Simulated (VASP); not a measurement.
A run of VASP 6.6.1 is set up as follows.

INCAR

```
SYSTEM = GeSb2Te4
  PREC = Accurate
  ENCUT = 500
  EDIFF = 1E-6
  ISMEAR = 0
  SIGMA = 0.1
  LREAL = .False.
  LASPH = .True.
  NELM = 120
  ALGO = Normal
  ISIF = 2
  LWAVE = .False.
  LCHARG = .False.
  GGA = PE
  IVDW = 12
  NBANDS = 33
  GGA_COMPAT = .False.
```

The input KPOINTS:

```
regular mesh
0
Gamma
  8 8 8
  0 0 0
```

POSCAR

```
GeSb2Te4
1.0
   -3.0125182112      3.0125182112      5.9350293655
    3.0125182112     -3.0125182112      5.9350293655
    3.0125182112      3.0125182112     -5.9350293655
Ge Sb Te
1 2 4
Direct
    0.0000000000      0.0000000000      0.0000000000
    0.5000000000      0.5000000000      0.0000000000
    0.2500000000      0.7500000000      0.5000000000
    0.5090440597      0.0090440597      0.5000000000
    0.2452218530      0.2452218530      0.0000000000
    0.9909559403      0.4909559403      0.5000000000
    0.7547781470      0.7547781470      0.0000000000
```

Potentials or basis: VASP PAW PBE potentials, release 64 (Ge_d, Sb, Te).

Launch:

```console
$ cat potpaw_PBE.64/Ge_d/POTCAR potpaw_PBE.64/Sb/POTCAR potpaw_PBE.64/Te/POTCAR > POTCAR
$ mpirun -np 1 vasp_std > vasp.out
```

(1) Predict the pressure.

(2) What does it give for the band gap on the k mesh?

(3) What does it give for the dispersion energy per atom?

## Answers

(1) 0.0 GPa.

(2) zero (bands 24 and 25 overlap by 0.16 eV).

(3) -0.427 eV.

Caveat: spin-orbit coupling is left out, which moves the levels of the heavy elements.

The PBE+D3(BJ) single point behind this (7 atoms in its input) took 10 min on one MPI rank of virtual AMD Turin. The host was shared, so the time is rough.
